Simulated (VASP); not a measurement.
## Al2O3: vibrations by perturbation theory with PBE

The system is Al2O3.

```
Al O
1.0
     2.40394    1.38792    4.37421
    -2.40394    1.38792    4.37421
     0.00000   -2.77583    4.37421
Al O
4 6
Direct
  0.64789 0.64789 0.64789
  0.85211 0.85211 0.85211
  0.14789 0.14789 0.14789
  0.35211 0.35211 0.35211
  0.44385 0.05615 0.75000
  0.94385 0.25000 0.55615
  0.05615 0.75000 0.44385
  0.75000 0.44385 0.05615
  0.25000 0.55615 0.94385
  0.55615 0.94385 0.25000
```

```yaml
Program: VASP 6.6.1
Task: vibrations by perturbation theory
Functional: PBE
Potentials_or_basis: VASP PAW PBE potentials, release 64 (Al, O)
Cutoff: 520 eV
k_mesh: 6 × 6 × 6
Occupations: gaussian, width 0.01 eV
Spin: no spin polarisation
Dipole_correction: no
Further_INCAR_settings: ALGO = Normal; EDIFF = 1e-08; NBANDS = 35; IBRION = 8; NSW = 1
```

| Item | Value |
| --- | --- |
| Electronic dielectric tensor (diagonal) | 3.27, 3.27, 3.24 |
| Born charges (mean of the diagonal) | Al +2.97; O -1.98 e |
| Highest phonon frequency at Γ, LO-TO splitting left out | 720 cm⁻¹ |

Phonon frequencies in cm⁻¹ (negative: imaginary):
```tsv
q point	frequencies
(0.000, 0.000, 0.000)	0 0 0 287 360 360 364 364 375 396 408 408 416 416 426 426 512 539 539 550 550 552 577 604 604 612 664 716 716 720
```

Electronic dielectric tensor:
```
3.27 0.00 0.00
0.00 3.27 0.00
0.00 0.00 3.24
```

Born effective charge tensors (e):
atom 1, Al
```
 2.98 -0.03  0.00
 0.03  2.98  0.00
 0.00  0.00  2.95
```
atom 2, Al
```
 2.98  0.03  0.00
-0.03  2.98  0.00
 0.00  0.00  2.95
```
atom 3, Al
```
 2.98  0.03  0.00
-0.03  2.98  0.00
 0.00  0.00  2.95
```
atom 4, Al
```
 2.98 -0.03  0.00
 0.03  2.98  0.00
 0.00  0.00  2.95
```
atom 5, O
```
-2.09  0.00  0.00
 0.00 -1.89  0.27
 0.00  0.36 -1.97
```
atom 6, O
```
-1.94 -0.09  0.23
-0.09 -2.04 -0.13
 0.31 -0.18 -1.97
```
atom 7, O
```
-1.94 -0.09  0.23
-0.09 -2.04 -0.13
 0.31 -0.18 -1.97
```
atom 8, O
```
-1.94  0.09 -0.23
 0.09 -2.04 -0.13
-0.31 -0.18 -1.97
```
atom 9, O
```
-1.94  0.09 -0.23
 0.09 -2.04 -0.13
-0.31 -0.18 -1.97
```
atom 10, O
```
-2.09  0.00  0.00
 0.00 -1.89  0.27
 0.00  0.36 -1.97
```

Wall time 32 min on 4 MPI ranks on Oxide Virtual Turin-like Processor (shared host), peak memory 0.82 GiB a rank.
